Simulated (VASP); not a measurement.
Here is a VASP 6.6.1 calculation.

File INCAR:

```
SYSTEM = Na3TeBr
ALGO     = Normal         ! electronic algorithm
EDIFF    = 1E-6           ! SCF threshold, eV
ENCUT    = 500            ! plane-wave cutoff, eV
GGA      = CA             ! functional
GGA_COMPAT= .False.      
ISIF     = 2              ! what is computed and relaxed
ISMEAR   = 0              ! smearing method
LASPH    = .True.         ! aspherical terms in the spheres
LCHARG   = .False.        ! write CHGCAR
LREAL    = .False.        ! projectors in reciprocal space
LWAVE    = .False.        ! write WAVECAR
NBANDS   = 25             ! bands
NELM     = 120            ! most SCF steps
PREC     = Accurate       ! precision mode
SIGMA    = 0.02           ! smearing width, eV
```

KPOINTS

```
k-points
0
Gamma
  8 8 8
  0 0 0
```

File POSCAR:

```
Na3TeBr
1.0
    5.5917000000      0.0000000000      0.0000000000
    0.0000000000      5.5917000000      0.0000000000
    0.0000000000      0.0000000000      5.5917000000
Br Te Na
1 1 3
Direct
    0.0000000000      0.0000000000      0.0000000000
    0.5000000000      0.5000000000      0.5000000000
    0.5000000000      0.5000000000      0.0000000000
    0.5000000000      0.0000000000      0.5000000000
    0.0000000000      0.5000000000      0.5000000000
```

Potentials or basis: VASP PAW LDA potentials, release 64 (Br, Te, Na_pv).

Launch:

```console
$ cat potpaw_LDA.64/Br/POTCAR potpaw_LDA.64/Te/POTCAR potpaw_LDA.64/Na_pv/POTCAR > POTCAR
$ mpirun -np 1 vasp_std > vasp.out
```

Task: Predict the band gap on the k mesh.

Result: 2.31 eV.

Task: Estimate the pressure.

Result: 0.4 GPa.

Caveat: spin-orbit coupling is left out, which moves the levels of the heavy elements. A k mesh can miss the band edges.

Cost: the LDA single point behind this (5 atoms in its input) took 91 s of wall time on one MPI rank of Intel Xeon Platinum 8375C (Ice Lake). The host was shared with other jobs.
